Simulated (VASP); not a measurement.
Here is a VASP 6.6.1 calculation.

The input INCAR:

```
SYSTEM = Bi2Se3
PREC = Accurate
ENCUT = 520
EDIFF = 1E-6
ISMEAR = -1
SIGMA = 0.05
LREAL = .FALSE.
LASPH = .TRUE.
NELM = 80
ALGO = Normal
ISIF = 2
LWAVE = .FALSE.
LCHARG = .FALSE.
GGA = PE
NBANDS = 32
```

The input KPOINTS:

```
regular mesh
0
G
  8 8 8
  0 0 0
```

Contents of POSCAR:

```
Bi2Se3
1.0
    2.0976921227      1.2111031117     10.3106405666
   -2.0976921227      1.2111031117     10.3106405666
    0.0000000000     -2.4222062234     10.3106405666
Bi Se
2 3
Direct
    0.6036837993      0.6036837993      0.6036837993
    0.3963162007      0.3963162007      0.3963162007
    0.7801860112      0.7801860112      0.7801860112
    0.2198139888      0.2198139888      0.2198139888
    0.0000000000      0.0000000000      0.0000000000
```

Potentials or basis: VASP PAW PBE potentials, release 64 (Bi_d, Se).

Command:

```bash
$ cat potpaw_PBE.64/Bi_d/POTCAR potpaw_PBE.64/Se/POTCAR > POTCAR
$ mpirun -np 1 vasp_std > vasp.out
```

What does it give for the largest force?

0.010 eV/Å.

What does it give for the band gap on the k mesh?

0.64 eV.

What does it give for the pressure?

-0.1 GPa.

Forces in eV/Å, atoms in the order of the input:
```
Bi   0.000  0.000 -0.005
Bi   0.000  0.000  0.005
Se   0.000  0.000 -0.010
Se   0.000  0.000  0.010
Se   0.000  0.000  0.000
```

Caveat: spin-orbit coupling is left out, which moves the levels of the heavy elements. A k mesh can miss the band edges.

The PBE single point behind this (5 atoms in its input) needed 23 min (wall time) on one MPI rank of AMD EPYC 7R13 (Zen 3). The host was shared with other jobs, which can slow a run.
